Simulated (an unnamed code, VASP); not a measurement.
**HfN in VASP and in the unnamed code**

INCAR

```
SYSTEM = HfN
PREC = Accurate
ENCUT = 600
EDIFF = 1E-6
ISMEAR = 0
SIGMA = 0.1
LREAL = .FALSE.
LASPH = .TRUE.
NELM = 80
ALGO = Normal
ISIF = 3
LWAVE = .FALSE.
LCHARG = .FALSE.
GGA = PE
IBRION = 2
NSW = 90
EDIFFG = -0.04
```

File KPOINTS:

```
regular mesh
0
G
  4 6 6
  0 0 0
```

Contents of POSCAR:

```
HfN
1.0
    4.0166674400      0.0000000000      0.0000000000
    0.0000000000      2.0709721700      1.9967574500
    0.0000000000     -2.0709721700      1.9967574500
Hf N
1 1
Direct
    0.0000000000      0.0501257500      0.0501257500
    0.5000000000      0.8902416700      0.8902416700
```

Input for the unnamed code:

```yaml
crystal:
  lattice:
    - [4.01666744, 0.0, 0.0]
    - [0.0, 2.07097217, 1.99675745]
    - [0.0, -2.07097217, 1.99675745]
  atoms:
    - { symbol: Hf, position: [0.0, 0.05012575, 0.05012575] }
    - { symbol: "N", position: [0.5, 0.89024167, 0.89024167] }
basis:
  ecutwfc: 420
kpoints:
  mp_grid: { grid: [4, 6, 6] }
hamiltonian:
  xc: pbe
scf:
  occupations: { method: gaussian, width: 0.1 }
  lower_state_search: "off"
output:
  forces: true
  stress: true
  eigenvalues: true
relax:
  adjacent_minimum: "off"
  f_tol: 0.04
  max_steps: 70
  cell: { stress_tol: 0.4 }
```

Alike in both runs: task relaxation of cell and atoms; functional PBE; k mesh 4 × 6 × 6; occupations gaussian, width 0.1 eV; no spin polarisation.

|  | VASP | unnamed code |
| --- | --- | --- |
| version | VASP 6.6.1 | unnamed code |
| potentials or method | VASP PAW PBE potentials, release 64 (Hf_pv, N), cutoff 600 eV | scalar-relativistic, plane waves, PAW |
| valence electrons in the cell | 15 | 31 |

VASP gave:

| Item | Value |
| --- | --- |
| gap on the k mesh at the Fermi level, each at its own relaxed structure (eV) | none |
| relaxed volume (Å³/atom) | 12.01 |
| relaxed cell length with the largest relative difference (Å) | 3.082 |

Q: Which values does the unnamed code return?

A: gap on the k mesh at the Fermi level, each at its own relaxed structure (eV): none; relaxed volume (Å³/atom): 12.15; relaxed cell length with the largest relative difference (Å): 3.104.

A gap of «none» marks a metal or a gap that the smearing closes. VASP's potentials hold 15 valence electrons a cell and the unnamed code's 31, so a difference there can come from the potentials and not from the codes.

The k mesh is coarse, so the values compare programs but aren't converged. Neither program's run includes spin-orbit coupling. Noted on VASP's run: the volume moved by over 15 %.

Time and hardware:

- unnamed code: 57 s of wall time on 1 thread of an Arm Neoverse V1, started by `dft run input.yaml --threads 1 --pin off --max-ram 2560MiB --backend cpu --events-out ev --progress --plain --runs-dir out`.

Each time is that of a single run on a shared host, so it is rough. The unnamed code's time covers its whole relaxation, of 18 steps. The unnamed code was a development build.
